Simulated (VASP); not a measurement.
A run of VASP 6.6.1:

File INCAR:

```
PREC     = Accurate       # precision mode
ENCUT    = 520            # plane-wave cutoff, eV
EDIFF    = 1E-6           # SCF threshold, eV
ISMEAR   = 0              # smearing method
SIGMA    = 0.1            # smearing width, eV
LREAL    = False          # projectors in reciprocal space
LASPH    = True           # aspherical terms in the spheres
NELM     = 80             # most SCF steps
ALGO     = Normal         # electronic algorithm
ISIF     = 2              # what is computed and relaxed
LWAVE    = False          # write WAVECAR
LCHARG   = True           # write CHGCAR
GGA      = CA             # functional
LELF     = True           # ELF
LVHAR    = True         
NBANDS   = 26             # bands
```

File KPOINTS:

```
Automatic mesh
0
Gamma
  14 8 6
```

Contents of POSCAR:

```
C
1.0
    2.3721832214      0.0000000000      0.0000000000
    0.0000000000      4.1064687650      0.0000000000
    0.0000000000      0.0000000000      6.6678491041
C
8
Direct
    0.5000000000      0.6666762859      0.5000000000
    0.0000000000      0.8333237141      0.5000000000
    0.5000000000      0.1666762859      0.0000000000
    0.0000000000      0.3333237141      0.0000000000
    0.0000000000      0.6666762859      0.0000000000
    0.5000000000      0.8333237141      0.0000000000
    0.0000000000      0.1666762859      0.5000000000
    0.5000000000      0.3333237141      0.5000000000
```

Potentials or basis: VASP PAW LDA potentials, release 64 (C).

Run with:

```sh
$ cat potpaw_LDA.64/C/POTCAR > POTCAR
$ mpirun -np 1 vasp_std > vasp.out
```

Hardware: 1 thread of Intel(R) Xeon(R) 6975P-C (Granite Rapids), with other jobs on the host.

Question: How long does it take, and how much memory?

Answer: Wall time 94 s on 1 thread of Intel(R) Xeon(R) 6975P-C (Granite Rapids), on a shared host, peak memory 0.27 GiB. Counts: scf iterations 12, k points 160.
